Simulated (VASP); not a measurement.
Wanted: the native input for a VASP 6.6.1 run.

```yaml
Task: single point
Functional: PBEsol
Potentials_or_basis: VASP PAW PBE potentials, release 64 (Nb_sv, H)
Cutoff: 500 eV
k_mesh: 9 × 9 × 9
Occupations: fermi-dirac, width 0.02 eV
Spin: no spin polarisation
Dipole_correction: no
Further_INCAR_settings: ALGO = Normal; EDIFF = 1e-06; NBANDS = 14
```

The structure of NbH lies in POSCAR:

```
NbH
1.0
   -1.5866795493      1.5866795493      1.9592534844
    1.5866795493     -1.5866795493      1.9592534844
    1.5866795493      1.5866795493     -1.9592534844
Nb H
1 1
Direct
    0.0000000000      0.0000000000      0.0000000000
    0.5000000000      0.5000000000      0.0000000000
```

These files were run (other wordings do the same):

INCAR

```
ALGO     = Normal         # electronic algorithm
EDIFF    = 1E-6           # SCF threshold, eV
ENCUT    = 500            # plane-wave cutoff, eV
GGA      = PS             # functional
GGA_COMPAT= False        
ISIF     = 2              # what is computed and relaxed
ISMEAR   = -1             # smearing method
LASPH    = True           # aspherical terms in the spheres
LCHARG   = False          # write CHGCAR
LREAL    = False          # projectors in reciprocal space
LWAVE    = False          # write WAVECAR
NBANDS   = 14             # bands
NELM     = 120            # most SCF steps
PREC     = Accurate       # precision mode
SIGMA    = 0.02           # smearing width, eV
```

KPOINTS

```
k-points
0
Gamma
  9 9 9
```

Potentials or basis: VASP PAW PBE potentials, release 64 (Nb_sv, H).

Run with:

```console
$ cat potpaw_PBE.64/Nb_sv/POTCAR potpaw_PBE.64/H/POTCAR > POTCAR
$ mpirun -np 1 vasp_std > vasp.out
```

It gave:

The pressure is -0.5 GPa. The band gap on the k mesh is zero (bands 7 and 8 overlap by 3.88 eV).

Caveat: the PAW data sets were made with another functional, which shifts forces and pressure a little.

Run time: 21 s on 1 thread of Intel Xeon 8481C (shared host), peak memory 0.15 GiB.
